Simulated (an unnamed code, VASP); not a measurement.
**In2TeH2 in VASP and in the unnamed code**

```
CELL_PARAMETERS angstrom
1.97071 -7.20000 0.00000
1.97071 7.20000 0.00000
0.00000 0.00000 3.63699
ATOMIC_POSITIONS crystal
In 0.36011 0.63989 0.50000
In 0.63989 0.36011 0.50000
Te 0.00000 0.00000 0.00000
H 0.19844 0.80156 0.00000
H 0.80156 0.19844 0.00000
```

Change from the starting cell: species swapped into the Lu2InNi2 type (Cmmm, No. 65).

Alike in both runs: task single point; functional PBE; k mesh 4 × 4 × 6; occupations gaussian, width 0.1 eV; no spin polarisation.

```csv
,VASP,unnamed code
version,VASP 6.6.1,unnamed code
potentials or method,"VASP PAW PBE potentials, release 64 (In_d, Te, H)","scalar-relativistic, plane waves, PAW"
plane-wave cutoff (eV),520,420
valence electrons in the cell,34,44
```

The unnamed code gave:

| Property | Result |
| --- | --- |
| gap on the k mesh at the Fermi level (eV) | none |
| pressure (GPa) | -2.1 |
| traceless stress, the component that is largest in VASP (GPa) | -1.60 |
| rms of the force components (eV/Å) | 0.212 |

Q: What did VASP give for the same quantities?

A: gap on the k mesh at the Fermi level (eV): none; pressure (GPa): -2.2; traceless stress, the component that is largest in VASP (GPa): -1.60; rms of the force components (eV/Å): 0.213.

Atom by atom the forces differ by 0.001 eV/Å (rms over components). A gap of «none» marks a metal or a gap that the smearing closes. VASP's potentials hold 34 valence electrons a cell and the unnamed code's 44, so a difference there can come from the potentials and not from the codes.

The k mesh is coarse, so the values compare programs but aren't converged. Spin-orbit coupling is off throughout.

Time and hardware:

- unnamed code: 4.3 s of wall time on 1 thread of an Arm Neoverse V2, started by `dft run input.yaml --threads 1 --pin off --max-ram 2560MiB --backend cpu --events-out ev --progress --plain --runs-dir out`.

Each time is that of a single run on a shared host, so it is rough. A time includes anything else that the run computed. The unnamed code was a development build. These times show the scale of the cost.
